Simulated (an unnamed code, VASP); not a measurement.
One calculation of HfO2, two programs

The input INCAR:

```
  PREC = Accurate
  ENCUT = 520
  EDIFF = 1E-7
  ISMEAR = 0
  SIGMA = 0.02
  LREAL = F
  LASPH = T
  NELM = 100
  ALGO = Normal
  ISIF = 2
  LWAVE = F
  LCHARG = F
  GGA = PE
  NBANDS = 31
```

File KPOINTS:

```
Automatic mesh
0
Gamma
  6 6 4
```

POSCAR

```
HfO2
1.0
    3.6043047840      0.0000000000      0.0000000000
    0.0000000000      3.6043047840      0.0000000000
    0.2368785268      0.0000000000      5.2639672632
Hf O
2 4
Direct
    0.5191783157      0.5000000000      0.5008897841
   -0.0191783157      0.0000000000     -0.0008897841
    0.0021843838      0.5000000000      0.6929659512
    0.4978156162      0.0000000000      0.8070340488
    0.5043643950      0.0000000000      0.3086953133
   -0.0043643950      0.5000000000      0.1913046867
```

Input for the unnamed code:

```yaml
crystal:
  lattice:
    - [3.604304784, 0.0, 0.0]
    - [0.0, 3.604304784, 0.0]
    - [0.2368785268, 0.0, 5.2639672632]
  atoms:
    - { symbol: Hf, position: [0.5191783157, 0.5, 0.5008897841] }
    - { symbol: Hf, position: [-0.0191783157, 0.0, -0.0008897841] }
    - { symbol: O, position: [0.0021843838, 0.5, 0.6929659512] }
    - { symbol: O, position: [0.4978156162, 0.0, 0.8070340488] }
    - { symbol: O, position: [0.504364395, 0.0, 0.3086953133] }
    - { symbol: O, position: [-0.004364395, 0.5, 0.1913046867] }
basis:
  ecutwfc: 420
kpoints:
  mp_grid: { grid: [6, 6, 4] }
  band_path: { path: [VBM, CBM], npoints: 2 }
hamiltonian:
  xc: pbe
scf:
  occupations: { method: gaussian, width: 0.02 }
output:
  forces: true
  stress: true
  eigenvalues: true
checkpoint:
  read: start.run
  write: ck
  compress: false
  write_wavefunctions: false
  write_every: 100000
```

Alike in both runs: task single point; functional PBE; k mesh 6 × 6 × 4; occupations gaussian, width 0.02 eV; no spin polarisation.

```csv
,VASP,unnamed code
version,VASP 6.6.1,unnamed code
potentials or method,"VASP PAW PBE potentials, release 64 (Hf_pv, O)","scalar-relativistic, plane waves, PAW"
plane-wave cutoff (eV),520,420
valence electrons in the cell,44,76
```

|  | VASP | unnamed code | unnamed code less VASP |
| --- | --- | --- | --- |
| gap on the k mesh at the Fermi level (eV) | 4.70 | 4.74 | +0.033 |
| least direct gap on the mesh (eV) | 4.76 | 4.79 | +0.027 |
| pressure (GPa) | -2.3 | 0.9 | +3.14 |
| traceless stress, the component that is largest in VASP (GPa) | -0.72 | -0.66 | +0.061 |
| rms of the force components (eV/Å) | 0.026 | 0.000 | -0.0258 |

Atom by atom the forces differ by 0.026 eV/Å (rms over components). The functional is the same, so the differences come from potentials, cutoffs and numerics. VASP's potentials hold 44 valence electrons a cell and the unnamed code's 76, so a difference there can come from the potentials and not from the codes.

Spin-orbit coupling is off throughout.

Cost of the runs:

- unnamed code: 48 s of wall time on 1 thread of an Arm Neoverse V2, started by `dft run input.yaml --threads 1 --pin off --max-ram 2560MiB --backend cpu --events-out ev --progress --plain --runs-dir out`.

Each time is that of a single run on a shared host, so it is rough. A run may also have computed things that aren't shown. The unnamed code was a development build. These times show the scale of the cost.
